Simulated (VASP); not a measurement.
## Ir: electric field gradients with PBEsol

Crystal: Ir.

```
Ir
1.0
     0.00000    1.90050    1.91970
     1.90050    0.00000    1.91970
     1.90050    1.90050    0.00000
Ir
1
Direct
  0.00000 0.00000 0.00000
```

This cell differs from its parent crystal: equal xx and yy strain of -1 %.

```yaml
Program: VASP 6.6.1
Task: electric field gradients
Functional: PBEsol
Potentials_or_basis: VASP PAW PBE potentials, release 64 (Ir)
Cutoff: 400 eV
k_mesh: 18 × 18 × 18
Occupations: fermi-dirac, width 0.05 eV
Spin: no spin polarisation
Dipole_correction: no
Further_INCAR_settings: ALGO = Normal; EDIFF = 1e-08; NBANDS = 10
```

- Pressure: 6.4 GPa
- Band gap on the k mesh: zero (an odd number of electrons rules out a gap without spin polarisation)
- Largest electric field gradient by atom: Ir +8.2 V/Å²

Stress tensor (GPa, compression positive):
```
7.81 0.00 0.00
0.00 7.81 0.00
0.00 0.00 3.58
```

Levels at points of the mesh, in eV from the Fermi level:
| k point | band 2 | band 3 | band 4 | band 5 | band 6 | band 7 |
| --- | --- | --- | --- | --- | --- | --- |
| (0.00, 0.00, 0.00) | -4.15 | -4.01 | -4.01 | -1.35 | -1.17 | 14.24 |
| (0.50, 0.00, 0.00) | -4.24 | -4.09 | -0.91 | 0.87 | 0.94 | 7.40 |
| (0.50, 0.50, 0.00) | -7.62 | 0.90 | 1.47 | 1.49 | 1.49 | 10.52 |
| (0.50, 0.00, 0.50) | -7.63 | 0.88 | 1.44 | 1.57 | 1.68 | 10.80 |

Electric field gradients, principal values (V/Å²):
```tsv
atom	least	middle	greatest (by size)
1 Ir	-4.107	-4.108	8.215
```

It took 30 s on 1 thread of Intel Xeon 8481C, with other jobs on the host, peak memory 0.16 GiB.

Caveat: the cell differs from its parent crystal (equal xx and yy strain of -1 %); the cell stands under pressure; without QUAD_EFG the Cq values of the log hold for a quadrupole moment of 1 mb, not for the nuclei; the PAW data sets were made with another functional, which shifts forces and pressure a little; spin-orbit coupling is left out, which moves the levels of the heavy elements.
